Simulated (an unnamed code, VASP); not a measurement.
Sc: VASP beside the unnamed code

```
CELL_PARAMETERS angstrom
-1.88204 1.88204 1.76307
1.88204 -1.88204 1.76307
1.88204 1.88204 -1.76307
ATOMIC_POSITIONS crystal
Sc 0.00000 0.00000 0.00000
```

Alike in both runs: functional PBE; k mesh 6 × 6 × 6; occupations gaussian, width 0.1 eV; no spin polarisation.

The unnamed code relaxed the structure, and its values are those at the end. VASP's run is a single point on that final structure, the one shown.

|  | VASP | unnamed code |
| --- | --- | --- |
| version | VASP 6.6.1 | unnamed code |
| potentials or method | VASP PAW PBE potentials, release 64 (Sc_sv) | scalar-relativistic, plane waves, PAW |
| plane-wave cutoff (eV) | 520 | 420 |
| valence electrons in the cell | 11 | 11 |

VASP gave:

* gap on the k mesh at the Fermi level (eV): none
* pressure (GPa): 0.0

Question: Which values does the unnamed code return?

Answer: gap on the k mesh at the Fermi level (eV): none; pressure (GPa): -0.1.

A gap of «none» marks a metal or a gap that the smearing closes.

The k mesh is coarse, so the values compare programs but aren't converged.
